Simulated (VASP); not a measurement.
# Co (Pm-3m) in VASP: further runs

The runs below take Co through single point, with r2SCAN.

Everything below comes from runs of VASP 6.6.1. Logs are shortened: lines on timing, memory, paths and dates and some standing lists are left out, and cuts for length are marked.

## 1. The cell of the first run

Symmetry: Pm-3m, No. 221, cubic system. Conventional cell: a = 2.250 Å, b = 2.250 Å, c = 2.250 Å, α = 90.00°, β = 90.00°, γ = 90.00°. Within 3.0 Å of Co (site symmetry m-3m) lie 6 Co at 2.25 Å.

## 2. Single point, r2SCAN, collinear spin, antiferromagnetic start

POSCAR

```
Co
1.0
    0.0000000000      2.2498724596      2.2498724596
    2.2498724596      0.0000000000      2.2498724596
    2.2498724596      2.2498724596      0.0000000000
Co
2
Direct
    0.0000000000      0.0000000000      0.0000000000
    0.5000000000      0.5000000000      0.5000000000
```

INCAR.step1

```
SYSTEM = Co
PREC = Accurate
ENCUT = 520
ISMEAR = -1
SIGMA = 0.05
LREAL = .FALSE.
LASPH = .TRUE.
NELM = 150
ISPIN = 2
MAGMOM = 1.7 -1.7
LMAXMIX = 4
NBANDS = 20
GGA = PE
ALGO = Normal
EDIFF = 1E-4
LWAVE = .TRUE.
LCHARG = .FALSE.
```

INCAR.step2

```
SYSTEM = Co
PREC = Accurate
ENCUT = 520
EDIFF = 1E-7
ISMEAR = -1
SIGMA = 0.05
LREAL = .FALSE.
LASPH = .TRUE.
NELM = 150
ALGO = Normal
ISIF = 2
LWAVE = .FALSE.
LCHARG = .FALSE.
ISPIN = 2
MAGMOM = 1.7 -1.7
LORBIT = 11
LMAXMIX = 4
METAGGA = R2SCAN
LMIXTAU = .TRUE.
NBANDS = 20
ISTART = 1
```

KPOINTS

```
regular mesh
0
G
  12 12 12
  0 0 0
```

Potentials or basis: VASP PAW PBE potentials, release 64 (Co).

On the command line:

```sh
> cat potpaw_PBE.64/Co/POTCAR > POTCAR
> cp INCAR.step1 INCAR
> mpirun -np 1 vasp_std > vasp.out
> cp INCAR.step2 INCAR
> mpirun -np 1 vasp_std > vasp.out
```

OUTCAR:

```text
SYSTEM = Co
   PREC = Accurate
   ENCUT = 520
   EDIFF = 1E-7
   ISMEAR = -1
   LREAL = .FALSE.
   LASPH = .TRUE.
   NELM = 150
   ISIF = 2
   ISPIN = 2
   LORBIT = 11
   METAGGA = R2SCAN
   ISTART = 1

 ion  position               nearest neighbor table
   1  0.000  0.000  0.000-   2 2.25   2 2.25   2 2.25   2 2.25   2 2.25   2 2.25
   2  0.500  0.500  0.500-   1 2.25   1 2.25   1 2.25   1 2.25   1 2.25   1 2.25

  LATTYP: Found a face centered cubic cell.
 ALAT       =     4.4997449192

  Lattice vectors:

 A1 = (   0.0000000000,   2.2498724596,   2.2498724596)
 A2 = (   2.2498724596,   0.0000000000,   2.2498724596)
 A3 = (   2.2498724596,   2.2498724596,   0.0000000000)

Analysis of symmetry for initial positions (statically):
=====================================================================
 Subroutine PRICEL returns following result:

  LATTYP: Found a simple cubic cell.
 ALAT       =     2.2498724596

  Lattice vectors:

 A1 = (  -2.2498724596,   0.0000000000,   0.0000000000)
 A2 = (   0.0000000000,   0.0000000000,   2.2498724596)
 A3 = (   0.0000000000,   2.2498724596,   0.0000000000)

   2 primitive cells build up your supercell.

 Routine SETGRP: Setting up the symmetry group for a
 face centered cubic supercell.

 Subroutine GETGRP returns: Found 48 space group operations
 (whereof 48 operations were pure point group operations)
 out of a pool of 48 trial point group operations.

The static configuration has the point symmetry O_h .

Analysis of symmetry for dynamics (positions and initial velocities):
=====================================================================
 Subroutine PRICEL returns following result:

  LATTYP: Found a simple cubic cell.
 ALAT       =     2.2498724596

  Lattice vectors:

 A1 = (  -2.2498724596,   0.0000000000,   0.0000000000)
 A2 = (   0.0000000000,   0.0000000000,   2.2498724596)
 A3 = (   0.0000000000,   2.2498724596,   0.0000000000)

   2 primitive cells build up your supercell.

 Routine SETGRP: Setting up the symmetry group for a
 face centered cubic supercell.

 Subroutine GETGRP returns: Found 48 space group operations
 (whereof 48 operations were pure point group operations)
 out of a pool of 48 trial point group operations.

The dynamic configuration has the point symmetry O_h .

Analysis of structural, dynamic, and magnetic symmetry:
=====================================================================
 Subroutine PRICEL returns following result:

  LATTYP: Found a simple cubic cell.
 ALAT       =     2.2498724596

  Lattice vectors:

 A1 = (  -2.2498724596,   0.0000000000,   0.0000000000)
 A2 = (   0.0000000000,   0.0000000000,   2.2498724596)
 A3 = (   0.0000000000,   2.2498724596,   0.0000000000)

   2 primitive cells build up your supercell.

 Routine SETGRP: Setting up the symmetry group for a
 face centered cubic supercell.

 Subroutine GETGRP returns: Found 48 space group operations
 (whereof 48 operations were pure point group operations)
 out of a pool of 48 trial point group operations.

The overall configuration has the point symmetry O_h .

 Subroutine INISYM returns: Found 48 space group operations
 (whereof 48 operations are pure point group operations),
 and found     2 'primitive' translations

----------------------------------------------------------------------------------------

                                     Primitive cell

  volume of cell :      11.3887

  direct lattice vectors                    reciprocal lattice vectors
    -2.249872460  0.000000000  0.000000000    -0.444469639  0.000000000  0.000000000
     0.000000000  0.000000000  2.249872460     0.000000000  0.000000000  0.444469639
     0.000000000  2.249872460  0.000000000     0.000000000  0.444469639  0.000000000

  length of vectors
     2.249872460  2.249872460  2.249872460     0.444469639  0.444469639  0.444469639

  position of ions in fractional coordinates (direct lattice)
     0.000000000  0.000000000  0.000000000

  ion indices of the primitive-cell ions
   primitive index   ion index
                 1           1

----------------------------------------------------------------------------------------

 KPOINTS: regular mesh

Automatic generation of k-mesh.
 Grid dimensions read from file:
 generate k-points for:   12   12   12

 Generating k-lattice:

  Cartesian coordinates                     Fractional coordinates (reciprocal lattice)
    -0.018519568  0.018519568  0.018519568     0.083333333  0.000000000  0.000000000
     0.018519568 -0.018519568  0.018519568     0.000000000  0.083333333  0.000000000
     0.018519568  0.018519568 -0.018519568     0.000000000  0.000000000  0.083333333

  Length of vectors
     0.032076833  0.032076833  0.032076833

  Shift w.r.t. Gamma in fractional coordinates (k-lattice)
     0.000000000  0.000000000  0.000000000

 Subroutine IBZKPT returns following result:
 ===========================================

 Found     72 irreducible k-points:

 Following reciprocal coordinates:
            Coordinates               Weight
  0.000000  0.000000  0.000000      1.000000
  0.083333  0.000000  0.000000      8.000000
  0.166667  0.000000  0.000000      8.000000
  0.250000  0.000000  0.000000      8.000000
  0.333333  0.000000  0.000000      8.000000
  0.416667  0.000000  0.000000      8.000000
[... 16 lines left out ...]
  0.500000  0.166667  0.000000     24.000000
 -0.416667  0.166667  0.000000     24.000000
 [... further k-points ...]
   k-points           NKPTS =     72   k-points in BZ     NKDIM =     72   number of bands    NBANDS=     20
   number of dos      NEDOS =    301   number of ions     NIONS =      2
   total plane-waves  NPLWV =  13824
   dimension x,y,z NGX =    24 NGY =   24 NGZ =   24
   dimension x,y,z NGXF=    48 NGYF=   48 NGZF=   48
   ions per type =               2
   NGX,Y,Z   is equivalent  to a cutoff of  12.54, 12.54, 12.54 a.u.
   NGXF,Y,Z  is equivalent  to a cutoff of  25.08, 25.08, 25.08 a.u.
 SYSTEM =  Co
   PREC   = accura    normal or accurate (medium, high low for compatibility)
   ISTART =      1    job   : 0-new  1-cont  2-samecut
   ICHARG =      0    charge: 1-file 2-atom 10-const
   ISPIN  =      2    spin polarized calculation?
   LNONCOLLINEAR =      F non collinear calculations
   LSORBIT =      F    spin-orbit coupling
   LASPH  =      T    aspherical Exc in radial PAW
   ENCUT  =  520.0 eV  38.22 Ry    6.18 a.u.   5.92  5.92  5.92*2*pi/ulx,y,z
   NELM   =    150;   NELMIN=  2; NELMDL=  0     # of ELM steps
   EDIFF  = 0.1E-06   stopping-criterion for ELM
   LREAL  =      F    real-space projection
   EDIFFG = 0.1E-05   stopping-criterion for IOM
   NSW    =      0    number of steps for IOM
   IBRION =     -1    ionic relax: 0-MD 1-quasi-New 2-CG
   NFREE  =      0    steps in history (QN), initial steepest desc. (CG)
   ISIF   =      2    stress and relaxation
   ISYM   =      2    0-nonsym 1-usesym 2-fastsym
   POTIM  = 0.5000    time-step for ionic-motion
   TEBEG  =    0.0;   TEEND  =   0.0 temperature during run
   PSTRESS=    0.0 pullay stress
   NELECT =      18.0000    total number of electrons
   NUPDOWN=      -1.0000    fix difference up-down
   EMIN   =  10.00;   EMAX   =-10.00  energy-range for DOS
   EFERMI =   0.00;   METHOD = LEGACY
   ISMEAR =    -1;   SIGMA  =   0.05  broadening in eV -4-tet -1-fermi 0-gaus
   EFERMI_NEDOS =   21; number of points for ismear=-14 and -15
   IALGO  =     38    algorithm
   IMIX   =      4    mixing-type and parameters
     AMIX     =   0.40;   BMIX     =  1.00
     AMIX_MAG =   1.60;   BMIX_MAG =  1.00
  volume/ion in A,a.u.               =      11.39        76.85
  Fermi-wavevector in a.u.,A,eV,Ry     =   1.513553  2.860201 31.168826  2.290844
  Thomas-Fermi vector in A             =   2.623329
   LORBIT       =     11    0 simple, 1 ext, 2 COOP (PROOUT), +10 PAW based schemes
   METAGGA = R2SCAN    functional components
   LHFCALC =     F    Hartree Fock is set to
   AEXX    =    0.0000 exact exchange contribution
   IVDW    =     0    specifies the selected vdW correction
   LEPSILON=     F    determine dielectric tensor
   LRPA    =     F    only Hartree local field effects (RPA)
 spin polarized calculation
  energy-cutoff  :      520.00
  volume of cell :       22.78
 maximum number of plane-waves:       625
   NGX = 11   NGY = 11   NGZ = 11

 number of electron      18.0000015 magnetization      -0.0000000

 number of electron      18.0000015 magnetization       0.0000000

 Free energy of the ion-electron system (eV)
  ---------------------------------------------------
  ext. energy  EPLUGINS =         0.00000000
  ---------------------------------------------------
  free energy    TOTEN  =       -23.68332555 eV

  energy without entropy =      -23.64087796  energy(sigma->0) =      -23.66210175

 E-fermi :   9.4361     XC(G=0): -14.0578

 val. band max:        9.4264232271   @ k =  -0.2500   0.4167   0.1667
 cond. band min:       9.4381596802   @ k =   0.4167   0.0833   0.0000
 fundamental gap:      0.0117364531
 Fermi energy:         9.4361455445

 spin component 1

 k-point     1 :       0.0000    0.0000    0.0000
  band No.  band energies     occupation
      1       0.6365      1.00000
      2       5.4856      1.00000
      3       5.4856      1.00000
      4       5.8816      1.00000
      5       5.8816      1.00000
      6       5.8816      1.00000
[... 12 lines left out ...]
     19      31.3981      0.00000
[... 513 lines left out ...]
      4       7.2222      1.00000
      5       7.4495      1.00000
      6       7.8941      1.00000
[... 12 lines left out ...]
     19      34.8846      0.00000
     20      35.0622      0.00000

 [... further k-points ...]

 spin component 2

 k-point     1 :       0.0000    0.0000    0.0000
  band No.  band energies     occupation
      1       0.6365      1.00000
      2       5.4856      1.00000
      3       5.4856      1.00000
      4       5.8816      1.00000
      5       5.8816      1.00000
      6       5.8816      1.00000
[... 12 lines left out ...]
     19      31.3981      0.00000
[... 513 lines left out ...]
      4       7.2222      1.00000
      5       7.4495      1.00000
      6       7.8941      1.00000
[... 12 lines left out ...]
     19      34.8846      0.00000
     20      35.0622      0.00000

 [... further k-points ...]
[... 5 lines left out ...]
  --------------------------------------------------------------------------------------
  -------------------------------------------------------------------------------------
  Total        0.0303379      0.0303379      0.0303379     -0.0000000     -0.0000000      0.0000000
  in kB        2.1339917      2.1339917      2.1339917     -0.0000000     -0.0000000      0.0000000
  external PRESSURE =       2.1339917 kB  Pullay stress =       0.0000000 kB

 VOLUME and BASIS-vectors are now :
 -----------------------------------------------------------------------------
  energy-cutoff  :      520.00
  volume of cell :       22.78
      direct lattice vectors                 reciprocal lattice vectors
     0.000000000  2.249872460  2.249872460    -0.222234820  0.222234820  0.222234820
     2.249872460  0.000000000  2.249872460     0.222234820 -0.222234820  0.222234820
     2.249872460  2.249872460  0.000000000     0.222234820  0.222234820 -0.222234820

 POSITION                                       TOTAL-FORCE (eV/Angst)
 -----------------------------------------------------------------------------------
      0.00000      0.00000      0.00000        -0.000000      0.000000      0.000000
      2.24987      2.24987      2.24987         0.000000     -0.000000     -0.000000
 -----------------------------------------------------------------------------------
    total drift:                                0.000000     -0.000000      0.000000

  FREE ENERGIE OF THE ION-ELECTRON SYSTEM (eV)
  ---------------------------------------------------
  free  energy   TOTEN  =       -23.6833255514 eV

  energy  without entropy=      -23.6408779586  energy(sigma->0) =      -23.66210175

 total charge

# of ion       s       p       d       tot
------------------------------------------
    1        0.543   0.469   7.417   8.429
    2        0.543   0.469   7.417   8.429
--------------------------------------------------
tot          1.087   0.938  14.834  16.859

 magnetization (x)

# of ion       s       p       d       tot
------------------------------------------
    1       -0.000  -0.000  -0.000  -0.000
    2        0.000   0.000   0.000   0.000
--------------------------------------------------
tot          0.000   0.000   0.000   0.000
```

It took 2.4 min on 1 thread of AMD EPYC 9R45 (Zen 5), shared host; peak memory 0.15 GiB.

Results:

- Free energy: -23.6833 eV
- Pressure: 0.2 GPa
- Band gap on the k mesh: zero (filled and empty bands overlap)
- Net moment: 0.00 μB per cell
- Valence electrons inside the program's atomic spheres: Co 8.43

Levels at points of the mesh, in eV from the Fermi level:
Spin up:
```csv
k point,band 7,band 8,band 9,band 10,band 11,band 12
"(0.00, 0.00, 0.00)",0.54,0.54,0.54,1.59,1.59,13.96
"(0.50, 0.00, 0.00)",-0.96,-0.96,-0.96,-0.96,0.76,0.76
"(0.50, 0.50, 0.00)",-0.90,-0.61,-0.61,0.66,1.51,5.35
```
Spin down:
| k point | band 6 | band 7 | band 8 | band 9 | band 10 | band 11 | band 12 | band 13 |
| --- | --- | --- | --- | --- | --- | --- | --- | --- |
| (0.00, 0.00, 0.00) | -3.55 | 0.54 | 0.54 | 0.54 | 1.59 | 1.59 | 13.96 | 13.96 |
| (0.50, 0.00, 0.00) | -2.04 | -0.96 | -0.96 | -0.96 | -0.96 | 0.76 | 0.76 | 14.84 |
| (0.50, 0.50, 0.00) | -0.90 | -0.90 | -0.61 | -0.61 | 0.66 | 1.51 | 5.35 | 6.01 |

Caveat: the starting moments collapsed, and a magnetic state may lie lower; the PAW data sets were made with another functional, which shifts forces and pressure a little.

## 3. Single point, r2SCAN

This run uses another cell than the first one: it holds 1 atom, not 2.

POSCAR

```
Co
1.0
    2.2521736835      0.0000000000      0.0000000000
    0.0000000000      2.2521736835      0.0000000000
    0.0000000000      0.0000000000      2.2521736835
Co
1
Direct
    0.0000000000      0.0000000000      0.0000000000
```

INCAR.step1

```
PREC = Accurate ; ENCUT = 520
ISMEAR = -1 ; SIGMA = 0.1
LREAL = False ; LASPH = True
NELM = 60 ; NBANDS = 10
GGA = PE ; ALGO = Normal
EDIFF = 1E-4 ; LWAVE = True
LCHARG = False
```

INCAR.step2

```
PREC = Accurate ; ENCUT = 520
EDIFF = 1E-6 ; ISMEAR = -1
SIGMA = 0.1 ; LREAL = False
LASPH = True ; NELM = 60
ALGO = Normal ; ISIF = 2
LWAVE = False ; LCHARG = False
METAGGA = R2SCAN ; LMIXTAU = True
NBANDS = 10 ; ISTART = 1
```

KPOINTS

```
Automatic mesh
0
Gamma
  14 14 14
```

Potentials or basis: VASP PAW PBE potentials, release 64 (Co).

On the command line:

```sh
> cat potpaw_PBE.64/Co/POTCAR > POTCAR
> cp INCAR.step1 INCAR
> mpirun -np 1 vasp_std > vasp.out
> cp INCAR.step2 INCAR
> mpirun -np 1 vasp_std > vasp.out
```

Wall time 36 s (1 thread of AMD EPYC 7R13 (Zen 3), shared host); peak memory 0.1 GiB.

The run converged. Its results:

```
Free energy : -11.8749 eV
Pressure    : -0.3 GPa
```

Levels at points of the mesh, in eV from the Fermi level:
```tsv
k point	band 1	band 2	band 3	band 4	band 5	band 6	band 7	band 8
(0.00, 0.00, 0.00)	-8.80	-3.95	-3.95	0.52	0.52	0.52	21.90	21.90
(0.50, 0.00, 0.00)	-4.15	-3.34	-1.32	-0.92	-0.92	0.64	5.32	25.88
(0.50, 0.50, 0.00)	-4.85	-2.81	-0.62	-0.62	1.50	5.98	5.98	12.69
(0.50, 0.50, 0.50)	-3.56	-3.56	-3.56	1.58	1.58	13.91	13.91	13.91
```

Caveat: the PAW data sets were made with another functional, which shifts forces and pressure a little; the run has no spin polarisation. Spin polarisation is off, so any magnetic state and its effect on volume and gap are missing.

## 4. Single point, r2SCAN (volume scaled by 0.88)

POSCAR

```
Co
1.0
    2.1582219417      0.0000000000      0.0000000000
    0.0000000000      2.1582219417      0.0000000000
    0.0000000000      0.0000000000      2.1582219417
Co
1
Direct
    0.0000000000      0.0000000000      0.0000000000
```

INCAR.step1

```
PREC = Accurate
ENCUT = 520
ISMEAR = -1
SIGMA = 0.1
LREAL = F
LASPH = T
NELM = 60
NBANDS = 10
GGA = PE
ALGO = Normal
EDIFF = 1E-4
LWAVE = T
LCHARG = F
```

INCAR.step2

```
PREC = Accurate
ENCUT = 520
EDIFF = 1E-7
ISMEAR = -1
SIGMA = 0.1
LREAL = F
LASPH = T
NELM = 60
ALGO = Normal
ISIF = 2
LWAVE = F
LCHARG = F
METAGGA = R2SCAN
LMIXTAU = T
NBANDS = 10
ISTART = 1
```

KPOINTS

```
Automatic mesh
0
Gamma
  16 16 16
```

On the command line:

```sh
> cat potpaw_PBE.64/Co/POTCAR > POTCAR
> cp INCAR.step1 INCAR
> mpirun -np 1 vasp_std > vasp.out
> cp INCAR.step2 INCAR
> mpirun -np 1 vasp_std > vasp.out
```

Wall time 56 s (1 thread of AMD EPYC 7R13 (Zen 3), shared host); peak memory 0.1 GiB.

Results (log left out):

- Free energy: -11.7367 eV
- Pressure: 35.8 GPa

Levels at points of the mesh, in eV from the Fermi level:
```tsv
k point	band 2	band 3	band 4	band 5	band 6	band 7
(0.00, 0.00, 0.00)	-4.71	-4.71	0.64	0.64	0.64	23.64
(0.50, 0.00, 0.00)	-3.98	-1.69	-1.11	-1.11	0.79	6.24
(0.50, 0.50, 0.00)	-3.28	-0.74	-0.74	1.81	6.50	6.50
(0.50, 0.50, 0.50)	-4.31	-4.31	1.90	1.90	14.50	15.54
```

Caveat: the PAW data sets were made with another functional, which shifts forces and pressure a little; the run has no spin polarisation.
